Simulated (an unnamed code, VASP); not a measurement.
Two plane-wave programs on LiCl

POSCAR

```
LiCl
1.0
   -0.0161249509      2.7330425217      2.7330425217
    2.7330425217     -0.0161249509      2.7330425217
    2.7169175708      2.7169175708      0.0000000000
Li Cl
1 1
Direct
   -0.0011255203     -0.0011255203      0.0011255203
    0.2511255203      0.2511255203      0.2488744797
```

File INCAR.step1:

```
SYSTEM = LiCl
PREC = Accurate
ENCUT = 520
EDIFF = 1E-5
ISMEAR = 0
SIGMA = 0.01
LREAL = .FALSE.
LASPH = .TRUE.
NELM = 80
ALGO = Normal
ISIF = 2
LWAVE = .TRUE.
GGA = PE
NBANDS = 12
```

Contents of INCAR.step2:

```
SYSTEM = LiCl
PREC = Accurate
ENCUT = 520
EDIFF = 1E-7
ISMEAR = 0
SIGMA = 0.01
LREAL = .FALSE.
LASPH = .TRUE.
NELM = 80
ALGO = Normal
ISIF = 2
LWAVE = .FALSE.
LCHARG = .TRUE.
GGA = PE
LHFCALC = .TRUE.
HFSCREEN = 0.2079
PRECFOCK = Normal
LELF = .TRUE.
LVHAR = .TRUE.
ISTART = 1
NBANDS = 12
```

The input KPOINTS:

```
regular mesh
0
G
  6 6 6
  0 0 0
```

Input for the unnamed code:

```yaml
crystal:
  lattice:
    - [-0.0161249509, 2.7330425217, 2.7330425217]
    - [2.7330425217, -0.0161249509, 2.7330425217]
    - [2.7169175708, 2.7169175708, 0.0]
  atoms:
    - { symbol: Li, position: [-0.0011255203, -0.0011255203, 0.0011255203] }
    - { symbol: Cl, position: [0.2511255203, 0.2511255203, 0.2488744797] }
kpoints:
  mp_grid: { grid: [6, 6, 6] }
  band_path:
    path:
      - [0.0, 0.0, 0.0]
      - [-0.5, -0.5, 0.0]
      - [-0.375, -0.375, 0.25]
      - [-0.375, 0.0, 0.375]
      - [0.0, 0.0, 0.5]
      - [-0.5, -0.25, 0.25]
    npoints: 1
hamiltonian:
  xc: hse06
scf:
  occupations: { method: fixed }
  n_extra_bands: 4
output:
  forces: true
  stress: true
  eigenvalues: true
```

Change from the starting cell: shear_xy strain -1.2%.

Alike in both runs: task single point; functional HSE06; k mesh 6 × 6 × 6; no spin polarisation.

```csv
,VASP,unnamed code
version,VASP 6.6.1,unnamed code
potentials or method,"VASP PAW PBE potentials, release 64 (Li_sv, Cl)","plane waves, PAW"
plane-wave cutoff (eV),520,420
occupations,"gaussian, width 0.01 eV",fixed
valence electrons in the cell,10,10
```

|  | VASP | unnamed code | unnamed code less VASP |
| --- | --- | --- | --- |
| gap on the k mesh at the Fermi level (eV) | 7.36 | 7.36 | 0.000 |

The unnamed code's warnings: stress exchange threshold loose, stress scf threshold loose.

Noted on VASP's run: the cutoff is under 1.25 times that of the potentials, so the pressure is a little rough.

Run times:

|  | unnamed code | VASP |
| --- | --- | --- |
| wall time | 13 s | not given |
| run on | 4 threads | 1 core |
| processor | Intel Xeon 6975P-C (Granite Rapids) | Intel Xeon 8259CL |
| launch command | `dft run input.yaml --threads 4 --pin off --max-ram 3686MiB --backend cpu --events-out ev --progress --plain --runs-dir out` | `mpirun -np 1 vasp_std > vasp.out` |

Each run was timed once on a shared host, so it is rough. A run may also have computed things that aren't shown. The unnamed code was a development build. These times show the scale of the cost.
